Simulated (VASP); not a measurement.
# HfO2 (Fm-3m) in VASP: further runs

Runs on HfO2. Level: PBE. Tasks: relaxation of cell and atoms, single point.

Everything below comes from runs of VASP 6.6.1. Logs are shortened: lines on timing, memory, paths and dates and some standing lists are left out, and cuts for length are marked.

**1. The cell of the first run**

The structure is cubic, space group Fm-3m (No. 225). The conventional cell has a = 5.097 Å, b = 5.097 Å, c = 5.097 Å, α = 90.00°, β = 90.00°, γ = 90.00°. Hf (site symmetry m-3m) has 8 O at 2.21 Å within 2.9 Å. Within 2.9 Å of O (site symmetry -43m) lie 4 Hf at 2.21 Å and 6 O at 2.55 Å.

**2. Relaxation of cell and atoms, PBE**

Input file INCAR:

```
SYSTEM = HfO2
PREC = Accurate ; ENCUT = 600
EDIFF = 1E-7 ; ISMEAR = 0
SIGMA = 0.02 ; LREAL = .False.
LASPH = .True. ; NELM = 120
ALGO = Normal ; ISIF = 3
LWAVE = .False. ; LCHARG = .False.
GGA = PE ; IBRION = 2
NSW = 100 ; EDIFFG = -0.002
GGA_COMPAT = .False. ; NELMIN = 4
```

Input file KPOINTS:

```
regular mesh
0
Gamma
  8 8 8
  0 0 0
```

Input file POSCAR:

```
HfO2
1.0
    0.0000000000      2.5482641015      2.5482641015
    2.5482641015      0.0000000000      2.5482641015
    2.5482641015      2.5482641015      0.0000000000
Hf O
1 2
Direct
    0.0000000000      0.0000000000      0.0000000000
    0.2500000000      0.2500000000      0.2500000000
    0.7500000000      0.7500000000      0.7500000000
```

Potentials or basis: VASP PAW PBE potentials, release 64 (Hf_pv, O).

Command:

```sh
cat potpaw_PBE.64/Hf_pv/POTCAR potpaw_PBE.64/O/POTCAR > POTCAR
mpirun -np 1 vasp_std > vasp.out
```

OUTCAR:

```text
SYSTEM = HfO2
   PREC = Accurate
   ENCUT = 600
   EDIFF = 1E-7
   ISMEAR = 0
   LREAL = .False.
   LASPH = .True.
   NELM = 120
   ISIF = 3
   GGA = PE
   IBRION = 2
   NSW = 100
   EDIFFG = -0.002
   NELMIN = 4

 ion  position               nearest neighbor table
   1  0.000  0.000  0.000-   3 2.21   3 2.21   3 2.21   2 2.21   3 2.21   2 2.21   2 2.21   2 2.21

   2  0.250  0.250  0.250-   1 2.21   1 2.21   1 2.21   1 2.21
   3  0.750  0.750  0.750-   1 2.21   1 2.21   1 2.21   1 2.21

  LATTYP: Found a face centered cubic cell.
 ALAT       =     5.0965282030

  Lattice vectors:

 A1 = (   0.0000000000,   2.5482641015,   2.5482641015)
 A2 = (   2.5482641015,   0.0000000000,   2.5482641015)
 A3 = (   2.5482641015,   2.5482641015,   0.0000000000)

Analysis of symmetry for initial positions (statically):
=====================================================================
 Subroutine PRICEL returns:
 Original cell was already a primitive cell.

 Routine SETGRP: Setting up the symmetry group for a
 face centered cubic supercell.

 Subroutine GETGRP returns: Found 48 space group operations
 (whereof 48 operations were pure point group operations)
 out of a pool of 48 trial point group operations.

The static configuration has the point symmetry O_h .

Analysis of symmetry for dynamics (positions and initial velocities):
=====================================================================
 Subroutine PRICEL returns:
 Original cell was already a primitive cell.

 Routine SETGRP: Setting up the symmetry group for a
 face centered cubic supercell.

 Subroutine GETGRP returns: Found 48 space group operations
 (whereof 48 operations were pure point group operations)
 out of a pool of 48 trial point group operations.

The dynamic configuration has the point symmetry O_h .

 Subroutine INISYM returns: Found 48 space group operations
 (whereof 48 operations are pure point group operations),
 and found     1 'primitive' translations

----------------------------------------------------------------------------------------

                                     Primitive cell

  volume of cell :      33.0951

  direct lattice vectors                    reciprocal lattice vectors
     0.000000000  2.548264102  2.548264102    -0.196212002  0.196212002  0.196212002
     2.548264102  0.000000000  2.548264102     0.196212002 -0.196212002  0.196212002
     2.548264102  2.548264102  0.000000000     0.196212002  0.196212002 -0.196212002

  length of vectors
     3.603789653  3.603789653  3.603789653     0.339849156  0.339849156  0.339849156

  position of ions in fractional coordinates (direct lattice)
     0.000000000  0.000000000  0.000000000
     0.250000000  0.250000000  0.250000000
     0.750000000  0.750000000  0.750000000

  ion indices of the primitive-cell ions
   primitive index   ion index
                 1           1
                 2           2
                 3           3

----------------------------------------------------------------------------------------

 KPOINTS: regular mesh

Automatic generation of k-mesh.
 Grid dimensions read from file:
 generate k-points for:    8    8    8

 Generating k-lattice:

  Cartesian coordinates                     Fractional coordinates (reciprocal lattice)
    -0.024526500  0.024526500  0.024526500     0.125000000  0.000000000  0.000000000
     0.024526500 -0.024526500  0.024526500     0.000000000  0.125000000  0.000000000
     0.024526500  0.024526500 -0.024526500     0.000000000  0.000000000  0.125000000

  Length of vectors
     0.042481144  0.042481144  0.042481144

  Shift w.r.t. Gamma in fractional coordinates (k-lattice)
     0.000000000  0.000000000  0.000000000

 Subroutine IBZKPT returns following result:
 ===========================================

 Found     29 irreducible k-points:

 Following reciprocal coordinates:
            Coordinates               Weight
  0.000000  0.000000  0.000000      1.000000
  0.125000  0.000000  0.000000      8.000000
  0.250000  0.000000  0.000000      8.000000
  0.375000  0.000000  0.000000      8.000000
  0.500000  0.000000  0.000000      4.000000
  0.125000  0.125000  0.000000      6.000000
[... 16 lines left out ...]
  0.500000  0.250000  0.125000     48.000000
 -0.375000  0.250000  0.125000     24.000000
 [... further k-points ...]
   k-points           NKPTS =     29   k-points in BZ     NKDIM =     29   number of bands    NBANDS=     15
   number of dos      NEDOS =    301   number of ions     NIONS =      3
   total plane-waves  NPLWV =  27000
   dimension x,y,z NGX =    30 NGY =   30 NGZ =   30
   dimension x,y,z NGXF=    60 NGYF=   60 NGZF=   60
   ions per type =               1   2
   NGX,Y,Z   is equivalent  to a cutoff of  13.84, 13.84, 13.84 a.u.
   NGXF,Y,Z  is equivalent  to a cutoff of  27.68, 27.68, 27.68 a.u.
 SYSTEM =  HfO2
   PREC   = accura    normal or accurate (medium, high low for compatibility)
   ISTART =      0    job   : 0-new  1-cont  2-samecut
   ICHARG =      2    charge: 1-file 2-atom 10-const
   ISPIN  =      1    spin polarized calculation?
   LNONCOLLINEAR =      F non collinear calculations
   LSORBIT =      F    spin-orbit coupling
   LASPH  =      T    aspherical Exc in radial PAW
   ENCUT  =  600.0 eV  44.10 Ry    6.64 a.u.   7.20  7.20  7.20*2*pi/ulx,y,z
   NELM   =    120;   NELMIN=  4; NELMDL= -5     # of ELM steps
   EDIFF  = 0.1E-06   stopping-criterion for ELM
   LREAL  =      F    real-space projection
   EDIFFG = -.2E-02   stopping-criterion for IOM
   NSW    =    100    number of steps for IOM
   IBRION =      2    ionic relax: 0-MD 1-quasi-New 2-CG
   NFREE  =      1    steps in history (QN), initial steepest desc. (CG)
   ISIF   =      3    stress and relaxation
   ISYM   =      2    0-nonsym 1-usesym 2-fastsym
   POTIM  = 0.5000    time-step for ionic-motion
   TEBEG  =    0.0;   TEEND  =   0.0 temperature during run
   PSTRESS=    0.0 pullay stress
   NELECT =      22.0000    total number of electrons
   NUPDOWN=      -1.0000    fix difference up-down
   EMIN   =  10.00;   EMAX   =-10.00  energy-range for DOS
   EFERMI =   0.00;   METHOD = LEGACY
   ISMEAR =     0;   SIGMA  =   0.02  broadening in eV -4-tet -1-fermi 0-gaus
   EFERMI_NEDOS =   21; number of points for ismear=-14 and -15
   IALGO  =     38    algorithm
   IMIX   =      4    mixing-type and parameters
     AMIX     =   0.40;   BMIX     =  1.00
     AMIX_MAG =   1.60;   BMIX_MAG =  1.00
  volume/ion in A,a.u.               =      11.03        74.45
  Fermi-wavevector in a.u.,A,eV,Ry     =   1.428767  2.699977 27.774579  2.041374
  Thomas-Fermi vector in A             =   2.548793
   LORBIT       =      0    0 simple, 1 ext, 2 COOP (PROOUT), +10 PAW based schemes
   GGA     = PE    functional components
   LHFCALC =     F    Hartree Fock is set to
   AEXX    =    0.0000 exact exchange contribution
   IVDW    =     0    specifies the selected vdW correction
   LEPSILON=     F    determine dielectric tensor
   LRPA    =     F    only Hartree local field effects (RPA)
 conjugate gradient relaxation of ions
 non-spin polarized calculation
 Gauss-broadening in eV      SIGMA  =   0.02
  energy-cutoff  :      600.00
  volume of cell :       33.10
 maximum number of plane-waves:      1124
 NGX is ok and might be reduce to    30
   NGX = 15   NGY = 15   NGZ = 15

--------------------------------------- Ionic step        1  -------------------------------------------

 number of electron      21.9999994 magnetization

 Free energy of the ion-electron system (eV)
  ---------------------------------------------------
  ext. energy  EPLUGINS =         0.00000000
  ---------------------------------------------------
  free energy    TOTEN  =       -30.24908448 eV

  energy without entropy =      -30.24908448  energy(sigma->0) =      -30.24908448

------------------------ aborting loop because EDIFF is reached ----------------------------------------

  FORCE on cell =-STRESS in cart. coord.  units (eV):
  Direction    XX          YY          ZZ          XY          YZ          ZX
  --------------------------------------------------------------------------------------
  -------------------------------------------------------------------------------------
  Total       -0.7693026     -0.7693026     -0.7693026      0.0000000      0.0000000     -0.0000000
  in kB      -37.2429824    -37.2429824    -37.2429824      0.0000000      0.0000000     -0.0000000
  external PRESSURE =     -37.2429824 kB  Pullay stress =       0.0000000 kB

 VOLUME and BASIS-vectors are now :
 -----------------------------------------------------------------------------
  energy-cutoff  :      600.00
  volume of cell :       33.10
      direct lattice vectors                 reciprocal lattice vectors
     0.000000000  2.548264102  2.548264102    -0.196212002  0.196212002  0.196212002
     2.548264102  0.000000000  2.548264102     0.196212002 -0.196212002  0.196212002
     2.548264102  2.548264102  0.000000000     0.196212002  0.196212002 -0.196212002
[... 38 lines left out ...]
 POSITION                                       TOTAL-FORCE (eV/Angst)
 -----------------------------------------------------------------------------------
      2.51674      5.03348      2.51674        -0.000000     -0.000000     -0.000000
      1.25837      1.25837      1.25837         0.000000      0.000000      0.000000
      3.77511      3.77511      3.77511        -0.000000      0.000000     -0.000000
 -----------------------------------------------------------------------------------
    total drift:                               -0.000000     -0.000000      0.000000

  FREE ENERGIE OF THE ION-ELECTRON SYSTEM (eV)
  ---------------------------------------------------
  free  energy   TOTEN  =       -30.2423501434 eV

  energy  without entropy=      -30.2423501434  energy(sigma->0) =      -30.24235014

--------------------------------------- Ionic step        3  -------------------------------------------

 number of electron      21.9999997 magnetization

 Free energy of the ion-electron system (eV)
  ---------------------------------------------------
  ext. energy  EPLUGINS =         0.00000000
  ---------------------------------------------------
  free energy    TOTEN  =       -30.25500888 eV

  energy without entropy =      -30.25500888  energy(sigma->0) =      -30.25500888

 E-fermi :   4.4113     XC(G=0): -11.8358

 val. band max:        4.2731985101   @ k =   0.5000   0.5000   0.0000
 cond. band min:       8.0752238371   @ k =   0.5000   0.5000   0.0000
 fundamental gap:      3.8020253270
 Fermi energy:         4.4113091067

 k-point     1 :       0.0000    0.0000    0.0000
  band No.  band energies     occupation
      1     -25.4146      2.00000
      2     -25.4146      2.00000
      3     -25.4146      2.00000
      4     -14.4550      2.00000
      5     -11.4254      2.00000
      6      -1.0660      2.00000
      7      -1.0660      2.00000
      8      -1.0660      2.00000
      9       3.6669      2.00000
     10       3.6669      2.00000
     11       3.6669      2.00000
     12       8.1548      0.00000
     13       8.1548      0.00000
     14      10.1084      0.00000
     15      14.6901      0.00000
[... 397 lines left out ...]
 k-point    24 :      -0.3750    0.2500    0.1250
  band No.  band energies     occupation
      1     -25.7866      2.00000
      2     -25.5880      2.00000
      3     -25.4918      2.00000
      4     -12.8657      2.00000
      5     -12.3154      2.00000
      6      -0.5505      2.00000
      7      -0.2018      2.00000
      8       0.7598      2.00000
      9       2.0543      2.00000
     10       2.9215      2.00000
     11       3.0244      2.00000
     12       8.8772      0.00000
     13       9.2794      0.00000
     14      11.2690      0.00000
     15      12.3628      0.00000

 [... further k-points ...]

------------------------ aborting loop because EDIFF is reached ----------------------------------------

  FORCE on cell =-STRESS in cart. coord.  units (eV):
  Direction    XX          YY          ZZ          XY          YZ          ZX
  --------------------------------------------------------------------------------------
  -------------------------------------------------------------------------------------
  Total       -0.0034796     -0.0034796     -0.0034796      0.0000000      0.0000000     -0.0000000
  in kB       -0.1710380     -0.1710380     -0.1710380      0.0000000      0.0000000     -0.0000000
  external PRESSURE =      -0.1710380 kB  Pullay stress =       0.0000000 kB

 VOLUME and BASIS-vectors are now :
 -----------------------------------------------------------------------------
  energy-cutoff  :      600.00
  volume of cell :       32.60
      direct lattice vectors                 reciprocal lattice vectors
     0.000000000  2.535366932  2.535366932    -0.197210113  0.197210113  0.197210113
     2.535366932  0.000000000  2.535366932     0.197210113 -0.197210113  0.197210113
     2.535366932  2.535366932  0.000000000     0.197210113  0.197210113 -0.197210113

 POSITION                                       TOTAL-FORCE (eV/Angst)
 -----------------------------------------------------------------------------------
      0.00000      0.00000      0.00000        -0.000000      0.000000      0.000000
      1.26768      1.26768      1.26768         0.000000      0.000000     -0.000000
      3.80305      3.80305      3.80305        -0.000000     -0.000000      0.000000
 -----------------------------------------------------------------------------------
    total drift:                                0.000000     -0.000000      0.000000

  FREE ENERGIE OF THE ION-ELECTRON SYSTEM (eV)
  ---------------------------------------------------
  free  energy   TOTEN  =       -30.2550088754 eV

  energy  without entropy=      -30.2550088754  energy(sigma->0) =      -30.25500888

 reached required accuracy - stopping structural energy minimisation
```

Wall time 55 s (1 thread of Intel Xeon 8481C, shared host); peak memory 0.18 GiB.

What came out:

```
Free energy                           : -30.2550 eV
Relaxed volume                        : 10.87 Å³/atom
Relaxed cell                          : a = 3.586 Å, b = 3.586 Å, c = 3.586 Å, α = 60.00°, β = 60.00°, γ = 60.00°
Space group after relaxing (to 0.1 Å) : Fm-3m (No. 225)
Energy gained by relaxing             : 2.0 meV/atom
Ionic steps                           : 3
Pressure after relaxing               : 0.0 GPa
Band gap on the k mesh                : 3.80 eV
```

The path:
```
step  energy change (eV)  largest force (eV/Å)  pressure (GPa)  volume (Å³)
   1              0.0000                0.0000           -3.72        33.10
   2              0.0067                0.0000            5.83        31.88
   3             -0.0059                0.0000           -0.02        32.60
```

Final structure:
```
CELL_PARAMETERS angstrom
0.00000 2.53537 2.53537
2.53537 0.00000 2.53537
2.53537 2.53537 0.00000
ATOMIC_POSITIONS crystal
Hf 0.00000 0.00000 0.00000
O 0.25000 0.25000 0.25000
O 0.75000 0.75000 0.75000
```

Levels at points of the mesh, in eV from the valence-band top:
```tsv
k point	band 9	band 10	band 11	band 12	band 13	band 14
(0.00, 0.00, 0.00)	-0.61	-0.61	-0.61	3.88	3.88	5.84
(0.50, 0.00, 0.00)	-2.73	-1.83	-1.83	4.61	4.61	6.98
(0.50, 0.50, 0.00)	-1.53	-1.53	0.00	3.80	5.50	6.63
```

Caveat: spin-orbit coupling is left out, which moves the levels of the heavy elements. A k mesh can miss the band edges.

**3. Single point, PBE**

Input file INCAR:

```
ALGO     = Normal         # electronic algorithm
EDIFF    = 1E-6           # SCF threshold, eV
ENCUT    = 600            # plane-wave cutoff, eV
GGA      = PE             # functional
GGA_COMPAT= F            
ISIF     = 2              # what is computed and relaxed
ISMEAR   = 0              # smearing method
LASPH    = T              # aspherical terms in the spheres
LCHARG   = T              # write CHGCAR
LELF     = T              # ELF
LREAL    = F              # projectors in reciprocal space
LVHAR    = T            
LWAVE    = F              # write WAVECAR
NBANDS   = 18             # bands
NELM     = 120            # most SCF steps
PREC     = Accurate       # precision mode
SIGMA    = 0.02           # smearing width, eV
```

Input file KPOINTS:

```
k-points
0
Gamma
  8 8 8
```

Input file POSCAR:

```
HfO2
1.0
    0.0000000000      2.5490413283      2.5490413283
    2.5490413283      0.0000000000      2.5490413283
    2.5490413283      2.5490413283      0.0000000000
Hf O
1 2
Direct
    0.0000000000      0.0000000000      0.0000000000
    0.2500000000      0.2500000000      0.2500000000
    0.7500000000      0.7500000000      0.7500000000
```

Potentials or basis: VASP PAW PBE potentials, release 64 (Hf_pv, O).

Command:

```sh
cat potpaw_PBE.64/Hf_pv/POTCAR potpaw_PBE.64/O/POTCAR > POTCAR
mpirun -np 1 vasp_std > vasp.out
```

OUTCAR:

```text
EDIFF = 1E-6
   ENCUT = 600
   GGA = PE
   ISIF = 2
   ISMEAR = 0
   LASPH = T
   LREAL = F
   NELM = 120
   PREC = Accurate

 ion  position               nearest neighbor table
   1  0.000  0.000  0.000-   2 2.21   3 2.21   3 2.21   3 2.21   3 2.21   2 2.21   2 2.21   2 2.21

   2  0.250  0.250  0.250-   1 2.21   1 2.21   1 2.21   1 2.21
   3  0.750  0.750  0.750-   1 2.21   1 2.21   1 2.21   1 2.21

  LATTYP: Found a face centered cubic cell.
[... 699 lines left out ...]

  FORCE on cell =-STRESS in cart. coord.  units (eV):
  Direction    XX          YY          ZZ          XY          YZ          ZX
  --------------------------------------------------------------------------------------
  -------------------------------------------------------------------------------------
  Total       -0.8133439     -0.8133439     -0.8133439      0.0000000      0.0000000      0.0000000
  in kB      -39.3390795    -39.3390795    -39.3390795      0.0000000      0.0000000      0.0000000
  external PRESSURE =     -39.3390795 kB  Pullay stress =       0.0000000 kB

 VOLUME and BASIS-vectors are now :
 -----------------------------------------------------------------------------
  energy-cutoff  :      600.00
  volume of cell :       33.13
      direct lattice vectors                 reciprocal lattice vectors
     0.000000000  2.549041328  2.549041328    -0.196152175  0.196152175  0.196152175
     2.549041328  0.000000000  2.549041328     0.196152175 -0.196152175  0.196152175
     2.549041328  2.549041328  0.000000000     0.196152175  0.196152175 -0.196152175

 POSITION                                       TOTAL-FORCE (eV/Angst)
 -----------------------------------------------------------------------------------
      0.00000      0.00000      0.00000        -0.000000     -0.000000     -0.000000
      1.27452      1.27452      1.27452        -0.000000      0.000000     -0.000000
      3.82356      3.82356      3.82356         0.000000     -0.000000      0.000000
 -----------------------------------------------------------------------------------
    total drift:                                0.000000     -0.000000      0.000000

  FREE ENERGIE OF THE ION-ELECTRON SYSTEM (eV)
  ---------------------------------------------------
  free  energy   TOTEN  =       -30.2485651484 eV

  energy  without entropy=      -30.2485651484  energy(sigma->0) =      -30.24856515
```

stdout:

```text
POSCAR found type information on POSCAR HfO
 POSCAR found :  2 types and       3 ions
 scaLAPACK will be used
 LDA part: xc-table for (Slater+PW92), standard interpolation
 POSCAR, INCAR and KPOINTS ok, starting setup
 FFT: planning ... GRIDC
 FFT: planning ... GRID_SOFT
 FFT: planning ... GRID
 WAVECAR not read
 entering main loop
```

It took 25 s on 1 thread of Intel Xeon (Emerald Rapids), shared host; peak memory 0.18 GiB.

Results:

```
Free energy            : -30.2486 eV
Pressure               : -3.9 GPa
Band gap on the k mesh : 3.76 eV
```

Caveat: the cell stands under tension; spin-orbit coupling is left out, which moves the levels of the heavy elements.
